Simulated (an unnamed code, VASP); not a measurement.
## TePb in VASP and in the unnamed code

```
Pb Te
1.0
     5.63945    0.00000    0.00000
    -2.81973    4.88391    0.00000
     0.00000    0.00000   13.53722
Pb Te
4 4
Direct
  0.00000 0.00000 0.97434
  0.33333 0.66667 0.22957
  0.00000 0.00000 0.47434
  0.66667 0.33333 0.72957
  0.00000 0.00000 0.20991
  0.33333 0.66667 0.46118
  0.00000 0.00000 0.70991
  0.66667 0.33333 0.96118
```

Alike in both runs: task single point; functional PBE; k mesh 6 × 6 × 2; no spin polarisation.

|  | VASP | unnamed code |
| --- | --- | --- |
| version | VASP 6.6.1 | unnamed code |
| potentials or method | VASP PAW PBE potentials, release 64 (Pb_d, Te) | plane waves, PAW |
| plane-wave cutoff (eV) | 500 | 420 |
| occupations | gaussian, width 0.01 eV | fixed |
| valence electrons in the cell | 80 | 120 |

```tsv
	VASP	unnamed code	unnamed code less VASP
gap on the k mesh at the Fermi level (eV)	1.24	1.25	+0.002
pressure (GPa)	-1.5	-1.5	+0.02
rms of the force components (eV/Å)	0.086	0.087	+0.0010
```

Atom by atom the forces differ by 0.001 eV/Å (rms over components). VASP's potentials hold 80 valence electrons a cell and the unnamed code's 120, so a difference there can come from the potentials and not from the codes.

Spin-orbit coupling is off throughout.

Run times:

|  | VASP | unnamed code |
| --- | --- | --- |
| wall time | not given | 15 s |
| run on | 1 core | 2 threads |
| processor | virtual AMD Turin | Arm Neoverse V1 |
| launch command | `mpirun -np 1 vasp_std > vasp.out` | `dft run input.yaml --threads 2 --pin off --max-ram 3686MiB --backend cpu --events-out ev --progress --plain --runs-dir out` |

Each run was timed once on a shared host, so it is rough. A time includes anything else that the run computed. The unnamed code was a development build.
